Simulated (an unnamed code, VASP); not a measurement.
**BaMgSbF: VASP beside the unnamed code**

```
CELL_PARAMETERS angstrom
4.60502 0.00000 0.00000
0.00000 4.60502 0.00000
0.00000 0.00000 9.84118
ATOMIC_POSITIONS crystal
Ba 0.50000 0.00000 0.13872
Ba 0.00000 0.50000 0.86128
Sb 0.50000 0.00000 0.67538
Sb 0.00000 0.50000 0.32462
Mg 0.50000 0.50000 0.50000
Mg 0.00000 0.00000 0.50000
F 0.50000 0.50000 0.00000
F 0.00000 0.00000 0.00000
```

Alike in both runs: functional r2SCAN; k mesh 6 × 6 × 4; occupations gaussian, width 0.02 eV; no spin polarisation.

The unnamed code relaxed the structure, and its values are those at the end. VASP's run is a single point on that final structure, the one shown.

```csv
,VASP,unnamed code
version,VASP 6.6.1,unnamed code
potentials or method,"VASP PAW PBE potentials, release 64 (Ba_sv, Sb, Mg, F)","scalar-relativistic, plane waves, PAW"
plane-wave cutoff (eV),520,500
valence electrons in the cell,48,84
```

```csv
,VASP,unnamed code,unnamed code less VASP
gap on the k mesh at the Fermi level (eV),1.55,1.57,+0.028
least direct gap on the mesh (eV),1.55,1.57,+0.028
pressure (GPa),0.4,0.0,-0.43
rms of the force components (eV/Å),0.029,0.000,-0.0290
```

VASP's potentials were made for PBE, not for r2SCAN. VASP's potentials hold 48 valence electrons a cell and the unnamed code's 84, so a difference there can come from the potentials and not from the codes.

Neither program's run includes spin-orbit coupling.

Time and hardware:

|  | VASP | unnamed code |
| --- | --- | --- |
| wall time | not given | 74 s |
| run on | 1 core | 4 threads |
| processor | Intel Xeon 6975P-C (Granite Rapids) | Arm Neoverse V1 |
| launch command | `mpirun -np 1 vasp_std > vasp.out` | `dft run input.yaml --threads 4 --pin off --max-ram 10240MiB --backend cpu --events-out ev --progress --plain --runs-dir out` |

Each time is that of a single run on a host shared with other jobs, which can slow it. The unnamed code's time covers its whole relaxation, of 6 steps. The unnamed code was a development build.
